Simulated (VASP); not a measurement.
Input of a VASP 6.6.1 run:

Contents of INCAR:

```
ALGO = Normal ; EDIFF = 1E-6
ENCUT = 500 ; GGA = PE
GGA_COMPAT = F ; ISIF = 2
ISMEAR = 0 ; LASPH = T
LCHARG = F ; LREAL = F
LWAVE = F ; NBANDS = 36
NELM = 120 ; PREC = Accurate
SIGMA = 0.1
```

File KPOINTS:

```
k-points
0
Gamma
  4 6 6
```

Contents of POSCAR:

```
Rb
1.0
    0.0000000000      0.0000000000      8.3032104807
    7.6378151693      4.4096946440      0.0000000000
   -7.6378151692      4.4096946440      0.0000000000
Rb
6
Direct
    0.2500000000      0.3333333333      0.3333333333
    0.2500000000      0.6666666667      1.0000000000
    0.2500000000      0.0000000000      0.6666666667
    0.7500000000      0.3333333333      1.0000000000
    0.7500000000      0.6666666667      0.6666666667
    0.7500000000      0.0000000000      0.3333333333
```

Potentials or basis: VASP PAW PBE potentials, release 64 (Rb_sv).

Command:

```console
$ cat potpaw_PBE.64/Rb_sv/POTCAR > POTCAR
$ mpirun -np 1 vasp_std > vasp.out
```

Problem. Predict the pressure.

Solution. -0.1 GPa.

Problem. Predict the band gap on the k mesh.

Solution. Zero (bands 27 and 28 overlap by 1.62 eV).

The PBE single point behind this (6 atoms in its input) took 8.1 min of wall time on one MPI rank of virtual AMD Turin. The host was shared with other jobs, which can slow a run.
